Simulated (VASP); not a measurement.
Runs of VASP 6.6.1 on MnSe. The structure is that of space group Fm-3m (No. 225), or close to it. The cells are those of the table. 

```csv
cell,gap on the mesh (eV),pressure (GPa),moment (μB)
"a = 3.947 Å, angles 60.0°, 2 atoms",0.48,(b),5.00
"a = 3.897 Å, angles 60.0°, 2 atoms",0.47,-1.5,5.00
"a = 3.686 Å, angles 60.0°, 2 atoms",(a),13.9,4.96
"a = 3.847 Å, angles 60.0°, 2 atoms",0.47,1.3,5.00
"a = 3.995 Å, angles 60.0°, 2 atoms",0.48,-5.6,5.00
```

Alike in all rows: task single point; level PBEsol+U; potentials or basis VASP PAW PBE potentials, release 64 (Mn_pv, Se); spin collinear, ferromagnetic start; Mn d U = 4.5 eV; k mesh 9 × 9 × 9; cutoff (eV) 500; smearing fermi-dirac 0.1 eV.

**Question.** Fill in the values left out.

**Answer.** (a) none; (b) -3.8.

Caveats: the PAW data sets were made with another functional, which shifts forces and pressure a little; a cell with one magnetic atom can't hold antiferromagnetic order, which such compounds often take; an odd mesh through Γ misses points on the zone boundary, where band edges can lie (at least some runs); the cell stands under tension (at least some runs); the cell stands under pressure (at least some runs).

A k mesh can miss the band edges, and the runs leave out spin-orbit coupling on Se.

Cost: 5 timed runs behind this (PBEsol+U single point; inputs of 2 atoms) took 47 to 88 s of wall time each (median 85 s), on one MPI rank of Intel Xeon (Emerald Rapids). Launch command: `mpirun -np 1 vasp_std > vasp.out`. The hosts were shared with other jobs, which can slow a run.
